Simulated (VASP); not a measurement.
# GaP (GaP (110), 4 layers) in VASP: a series of runs, part 2 of 2

VASP 6.6.1. Earlier steps stand in the parts before.

## 3. Single point, PBE

INCAR

```
ALGO = Normal
DIPOL = 0.5 0.5 0.500
EDIFF = 1E-7
ENCUT = 520
GGA = PE
IDIPOL = 3
ISIF = 2
ISMEAR = -1
LASPH = T
LCHARG = T
LDIPOL = T
LELF = T
LREAL = F
LVACPOTAV = T
LVHAR = T
LWAVE = F
NBANDS = 46
NELM = 100
PREC = Accurate
SIGMA = 0.02
```

KPOINTS

```
k-points
0
Gamma
  8 6 1
```

POSCAR

```
GaP
1.0
    3.8933171696      0.0000000000      0.0000000000
    0.0000000000      5.5059819439      0.0000000000
    0.0000000000      0.0000000000     21.8400000000
Ga P
4 4
Direct
    0.0000000000      0.8750000000      0.3663009214
    0.5000000000      0.3750000000      0.4554336401
    0.0000000000      0.8750000000      0.5445663594
    0.5000000000      0.3750000000      0.6336990786
    0.5000000000      0.6250000000      0.3663009214
    0.0000000000      0.1250000000      0.4554336401
    0.5000000000      0.6250000000      0.5445663594
    0.0000000000      0.1250000000      0.6336990786
```

Potentials or basis: VASP PAW PBE potentials, release 64 (Ga_d, P).

Started as:

```sh
$ cat potpaw_PBE.64/Ga_d/POTCAR potpaw_PBE.64/P/POTCAR > POTCAR
$ mpirun -np 1 vasp_std > vasp.out
```

OUTCAR:

```text
EDIFF = 1E-7
   ENCUT = 520
   GGA = PE
   ISIF = 2
   ISMEAR = -1
   LASPH = T
   LREAL = F
   NELM = 100
   PREC = Accurate

 ion  position               nearest neighbor table
   1  0.000  0.875  0.366-   6 2.38   5 2.38   5 2.38
   2  0.500  0.375  0.455-   5 2.38   6 2.38   6 2.38   7 2.38
   3  0.000  0.875  0.545-   7 2.38   7 2.38   8 2.38   6 2.38
   4  0.500  0.375  0.634-   8 2.38   8 2.38   7 2.38
   5  0.500  0.625  0.366-   2 2.38   1 2.38   1 2.38
   6  0.000  0.125  0.455-   1 2.38   2 2.38   2 2.38   3 2.38
   7  0.500  0.625  0.545-   3 2.38   3 2.38   4 2.38   2 2.38
   8  0.000  0.125  0.634-   4 2.38   4 2.38   3 2.38

  LATTYP: Found a simple orthorhombic cell.
 ALAT       =     3.8933171696
 B/A-ratio  =     1.4142135624
 C/A-ratio  =     5.6096123302

  Lattice vectors:

 A1 = (   3.8933171696,   0.0000000000,   0.0000000000)
 A2 = (   0.0000000000,   5.5059819439,   0.0000000000)
 A3 = (   0.0000000000,   0.0000000000,  21.8400000000)

Analysis of symmetry for initial positions (statically):
=====================================================================
 Subroutine PRICEL returns:
 Original cell was already a primitive cell.

 Routine SETGRP: Setting up the symmetry group for a
 simple orthorhombic supercell.

 Subroutine GETGRP returns: Found  4 space group operations
 (whereof  2 operations were pure point group operations)
 out of a pool of  8 trial point group operations.

The static configuration has the point symmetry C_1h.
 The point group associated with its full space group is C_2v.

Analysis of symmetry for dynamics (positions and initial velocities):
=====================================================================
 Subroutine PRICEL returns:
 Original cell was already a primitive cell.

 Routine SETGRP: Setting up the symmetry group for a
 simple orthorhombic supercell.

 Subroutine GETGRP returns: Found  4 space group operations
[... 139 lines left out ...]
   IVDW    =     0    specifies the selected vdW correction
   LEPSILON=     F    determine dielectric tensor
   LRPA    =     F    only Hartree local field effects (RPA)
 non-spin polarized calculation
  energy-cutoff  :      520.00
  volume of cell :      468.17
 maximum number of plane-waves:     12660
 NGX is ok and might be reduce to    30
   NGX = 15   NGY = 21   NGZ = 81

 dipolmoment           0.000000      0.000000     -0.000000 electrons x Angstroem

 number of electron      71.9999982 magnetization

 dipolmoment           0.000000      0.000000      0.000000 electrons x Angstroem

 Free energy of the ion-electron system (eV)
  ---------------------------------------------------
  ext. energy  EPLUGINS =         0.00000000
  ---------------------------------------------------
  free energy    TOTEN  =       -33.27519447 eV

  energy without entropy =      -33.27519447  energy(sigma->0) =      -33.27519447

 E-fermi :  -1.2988     XC(G=0):  -4.1766

 val. band max:       -1.6605873412   @ k =   0.0000   0.0000   0.0000
 cond. band min:      -0.9032331158   @ k =   0.2500   0.1667   0.0000
 fundamental gap:      0.7573542254
 Fermi energy:        -1.2988096864

 k-point     1 :       0.0000    0.0000    0.0000
  band No.  band energies     occupation
      1     -16.3167      2.00000
      2     -16.3139      2.00000
      3     -16.3135      2.00000
      4     -16.3093      2.00000
      5     -16.2477      2.00000
      6     -16.2475      2.00000
[... 969 lines left out ...]
     45       3.6068      0.00000
     46       3.6068      0.00000

------------------------ aborting loop because EDIFF is reached ----------------------------------------

  FORCE on cell =-STRESS in cart. coord.  units (eV):
  Direction    XX          YY          ZZ          XY          YZ          ZX
  --------------------------------------------------------------------------------------
  -------------------------------------------------------------------------------------
  Total       -2.2244030     -2.2866147      0.0591490      0.0000000      0.0000000      0.0000000
  in kB       -7.6123169     -7.8252166      0.2024187      0.0000000      0.0000000      0.0000000
  external PRESSURE =      -5.0783716 kB  Pullay stress =       0.0000000 kB

 VOLUME and BASIS-vectors are now :
 -----------------------------------------------------------------------------
  energy-cutoff  :      520.00
  volume of cell :      468.17
      direct lattice vectors                 reciprocal lattice vectors
     3.893317170  0.000000000  0.000000000     0.256850381  0.000000000  0.000000000
     0.000000000  5.505981944  0.000000000     0.000000000  0.181620646  0.000000000
     0.000000000  0.000000000 21.840000000     0.000000000  0.000000000  0.045787546

 POSITION                                       TOTAL-FORCE (eV/Angst)
 -----------------------------------------------------------------------------------
      0.00000      4.81773      8.00001         0.000000     -1.063768      1.348348
      1.94666      2.06474      9.94667         0.000000      0.063443     -0.043167
      0.00000      4.81773     11.89333         0.000000      0.063443      0.043167
      1.94666      2.06474     13.83999         0.000000     -1.063768     -1.348348
      1.94666      3.44124      8.00001         0.000000      0.331392     -1.144911
      0.00000      0.68825      9.94667         0.000000      0.668933     -0.604138
      1.94666      3.44124     11.89333         0.000000      0.668933      0.604138
      0.00000      0.68825     13.83999         0.000000      0.331392      1.144911
 -----------------------------------------------------------------------------------
    total drift:                                0.000000     -0.000042      0.000014

  FREE ENERGIE OF THE ION-ELECTRON SYSTEM (eV)
  ---------------------------------------------------
  free  energy   TOTEN  =       -33.2751944717 eV

  energy  without entropy=      -33.2751944711  energy(sigma->0) =      -33.27519447

 vacuum level on the upper side and lower side of the slab         3.269         3.269
```

stdout:

```text
POSCAR found type information on POSCAR GaP
 POSCAR found :  2 types and       8 ions
 scaLAPACK will be used
 LDA part: xc-table for (Slater+PW92), standard interpolation
 POSCAR, INCAR and KPOINTS ok, starting setup
 FFT: planning ... GRIDC
 FFT: planning ... GRID_SOFT
 FFT: planning ... GRID
 WAVECAR not read
 entering main loop
 -----------------------------------------------------------------------------
|                                                                             |
|           W    W    AA    RRRRR   N    N  II  N    N   GGGG   !!!           |
|           W    W   A  A   R    R  NN   N  II  NN   N  G    G  !!!           |
|           W    W  A    A  R    R  N N  N  II  N N  N  G       !!!           |
|           W WW W  AAAAAA  RRRRR   N  N N  II  N  N N  G  GGG   !            |
|           WW  WW  A    A  R   R   N   NN  II  N   NN  G    G                |
|           W    W  A    A  R    R  N    N  II  N    N   GGGG   !!!           |
|                                                                             |
|     Did not find any points to average over, which means that no vacuum     |
|     field-free region was found. Please increase the size of  your cell     |
|     in the dimension of the dipole correction to obtain accurate            |
|     workfunction values.                                                    |
|                                                                             |
 -----------------------------------------------------------------------------
```

It took 13 min on 1 thread of Oxide Virtual Turin-like, shared host; peak memory 0.63 GiB.

Results:

* Free energy: -33.2752 eV
* Largest force: 1.717 eV/Å
* Band gap on the k mesh: 0.76 eV, indirect (least direct gap 0.77 eV)

Forces on the atoms (eV/Å):
```
Ga   0.000 -1.064  1.348
Ga   0.000  0.063 -0.043
Ga   0.000  0.063  0.043
Ga   0.000 -1.064 -1.348
P    0.000  0.331 -1.145
P    0.000  0.669 -0.604
P    0.000  0.669  0.604
P    0.000  0.331  1.145
```

Levels at points of the mesh, in eV from the valence-band top:
| k point | band 33 | band 34 | band 35 | band 36 | band 37 | band 38 | band 39 | band 40 |
| --- | --- | --- | --- | --- | --- | --- | --- | --- |
| (0.00, 0.00, 0.00) | -0.53 | -0.50 | -0.39 | 0.00 | 0.77 | 1.77 | 2.19 | 2.98 |
| (0.50, 0.00, 0.00) | -1.96 | -1.96 | -0.36 | -0.36 | 0.93 | 0.93 | 2.65 | 2.65 |
| (0.00, 0.50, 0.00) | -0.77 | -0.77 | -0.30 | -0.30 | 0.90 | 0.90 | 2.65 | 2.65 |
| (0.50, 0.50, 0.00) | -1.40 | -1.40 | -0.57 | -0.57 | 0.96 | 0.96 | 3.47 | 3.47 |

## 4. Single point, PBE

INCAR

```
SYSTEM = GaP
ALGO     = Normal         ! electronic algorithm
DIPOL    = 0.5 0.5 0.500
EDIFF    = 1E-6           ! SCF threshold, eV
ENCUT    = 520            ! plane-wave cutoff, eV
GGA      = PE             ! functional
IDIPOL   = 3            
ISIF     = 2              ! what is computed and relaxed
ISMEAR   = -1             ! smearing method
LASPH    = .True.         ! aspherical terms in the spheres
LCHARG   = .True.         ! write CHGCAR
LDIPOL   = .True.       
LELF     = .True.         ! ELF
LREAL    = .False.        ! projectors in reciprocal space
LVACPOTAV= .True.       
LVHAR    = .True.       
LWAVE    = .False.        ! write WAVECAR
NBANDS   = 46             ! bands
NELM     = 60             ! most SCF steps
PREC     = Accurate       ! precision mode
SIGMA    = 0.02           ! smearing width, eV
```

KPOINTS

```
k-points
0
Gamma
  8 6 1
  0 0 0
```

POSCAR

```
GaP
1.0
    3.8933171696      0.0000000000      0.0000000000
    0.0000000000      5.5059819439      0.0000000000
    0.0000000000      0.0000000000     21.8400000000
Ga P
4 4
Direct
    0.0000000000      0.8291993463      0.3863474536
    0.5000000000      0.3994734531      0.4502382994
    0.0000000000      0.8994746716      0.5497614168
    0.5000000000      0.3291876643      0.6136506029
    0.5000000000      0.6229014730      0.3563066869
    0.0000000000      0.1484352846      0.4574249850
    0.5000000000      0.6484331079      0.5425763463
    0.0000000000      0.1228949992      0.6436942080
```

Started as:

```sh
$ cat potpaw_PBE.64/Ga_d/POTCAR potpaw_PBE.64/P/POTCAR > POTCAR
$ mpirun -np 1 vasp_std > vasp.out
```

Run time: 13 min. Hardware: 1 thread of Oxide Virtual Turin-like, shared host; peak memory 0.64 GiB.

It converged, with:

| Item | Value |
| --- | --- |
| Free energy | -34.5490 eV |
| Largest force | 0.008 eV/Å |
| Band gap on the k mesh | 1.37 eV, indirect (least direct gap 1.86 eV) |

Forces on the atoms (eV/Å):
```
Ga   0.000 -0.004 -0.003
Ga   0.000  0.002 -0.005
Ga   0.000  0.002  0.005
Ga   0.000 -0.004  0.003
P    0.000  0.004  0.006
P    0.000 -0.002 -0.001
P    0.000 -0.002  0.000
P    0.000  0.004 -0.006
```

Levels at points of the mesh, in eV from the valence-band top:
| k point | band 32 | band 33 | band 34 | band 35 | band 36 | band 37 | band 38 | band 39 | band 40 | band 41 |
| --- | --- | --- | --- | --- | --- | --- | --- | --- | --- | --- |
| (0.00, 0.00, 0.00) | -1.43 | -0.63 | -0.52 | -0.48 | 0.00 | 1.86 | 1.90 | 2.26 | 2.50 | 3.34 |
| (0.50, 0.00, 0.00) | -2.17 | -1.69 | -1.69 | -0.85 | -0.85 | 1.37 | 1.37 | 2.37 | 2.37 | 3.33 |
| (0.00, 0.50, 0.00) | -1.33 | -0.94 | -0.94 | -0.72 | -0.72 | 1.73 | 1.73 | 2.50 | 2.50 | 3.82 |
| (0.50, 0.50, 0.00) | -2.50 | -1.31 | -1.31 | -0.81 | -0.81 | 1.86 | 1.86 | 3.39 | 3.39 | 3.99 |
